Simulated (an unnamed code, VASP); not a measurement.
## Two plane-wave programs on InSe2

```
In Se
1.0
     3.57973    0.00000    0.00000
     0.00000    3.57973    0.00000
     0.00000    0.00000    9.63879
In Se
2 4
Direct
  0.00000 0.50000 0.70359
  0.50000 0.00000 0.29641
  0.00000 0.50000 0.36578
  0.50000 0.00000 0.63422
  0.00000 0.00000 0.00000
  0.50000 0.50000 0.00000
```

Alike in both runs: task single point; functional PBE; k mesh 12 × 12 × 6; occupations gaussian, width 0.15 eV; no spin polarisation.

```csv
,VASP,unnamed code
version,VASP 6.6.1,unnamed code
potentials or method,"VASP PAW PBE potentials, release 64 (In_d, Se)","scalar-relativistic, plane waves, PAW"
plane-wave cutoff (eV),500,420
valence electrons in the cell,50,90
```

VASP gave:

* gap on the k mesh at the Fermi level (eV): none
* pressure (GPa): 19.2
* traceless stress, the component that is largest in VASP (GPa): -14.70
* rms of the force components (eV/Å): 0.353

**Question.** What did the unnamed code give for the same quantities?

**Answer.** gap on the k mesh at the Fermi level (eV): none; pressure (GPa): 19.1; traceless stress, the component that is largest in VASP (GPa): -14.59; rms of the force components (eV/Å): 0.352.

Atom by atom the forces differ by 0.002 eV/Å (rms over components). A gap of «none» marks a metal or a gap that the smearing closes. The functional is the same, so the differences come from potentials, cutoffs and numerics. VASP's potentials hold 50 valence electrons a cell and the unnamed code's 90, so a difference there can come from the potentials and not from the codes.

Time and hardware:

|  | VASP | unnamed code |
| --- | --- | --- |
| wall time | not given | 6.4 s |
| run on | 1 core | 4 threads |
| processor | virtual AMD Turin | Intel Xeon 6975P-C (Granite Rapids) |
| launch command | `mpirun -np 1 vasp_std > vasp.out` | `dft run input.yaml --threads 4 --pin off --max-ram 8192MiB --backend cpu --events-out ev --progress --plain --runs-dir out` |

Each time is that of a single run on a host shared with other jobs, which can slow it. A time includes anything else that the run computed. The unnamed code was a development build. These times show the scale of the cost.
